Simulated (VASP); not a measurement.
The system is Cu3Te.

```
Cu Te
1.0
     3.94666    0.00000    0.00000
     0.00000    3.94666    0.00000
     0.00000    0.00000    3.94666
Cu Te
3 1
Direct
  0.00000 0.50000 0.50000
  0.50000 0.00000 0.50000
  0.50000 0.50000 0.00000
  0.00000 0.00000 0.00000
```

Base run:

```yaml
Program: VASP 6.6.1
Functional: PBE
Potentials_or_basis: VASP PAW PBE potentials, release 64 (Cu, Te)
Cutoff: 600 eV
k_mesh: 5 × 5 × 5
Occupations: methfessel-paxton, width 0.1 eV
Spin: no spin polarisation
```

Its results: band gap on the k mesh zero (an odd number of electrons rules out a gap without spin polarisation); pressure 2.0 GPa.

**Question.** After a change of settings the same cell gave: band gap on the k mesh zero (an odd number of electrons rules out a gap without spin polarisation); pressure 6.8 GPa. Which change was it?
A. k mesh from 5 × 5 × 5 to 7 × 7 × 7
B. k mesh from 5 × 5 × 5 to 4 × 4 × 4
C. k mesh from 5 × 5 × 5 to 2 × 2 × 2

**Answer.** C.

Caveats: some runs use coarse meshes; spin-orbit coupling is left out, which moves the levels of the heavy elements.

Timing: 4 timed runs behind this (PBE single point; inputs of 4 atoms) took 13 to 53 s of wall time each, on one MPI rank of Intel Xeon (Emerald Rapids) or Intel Xeon 8481C. Launch command: `mpirun -np 1 vasp_std > vasp.out`. The hosts were shared, so the times are rough.
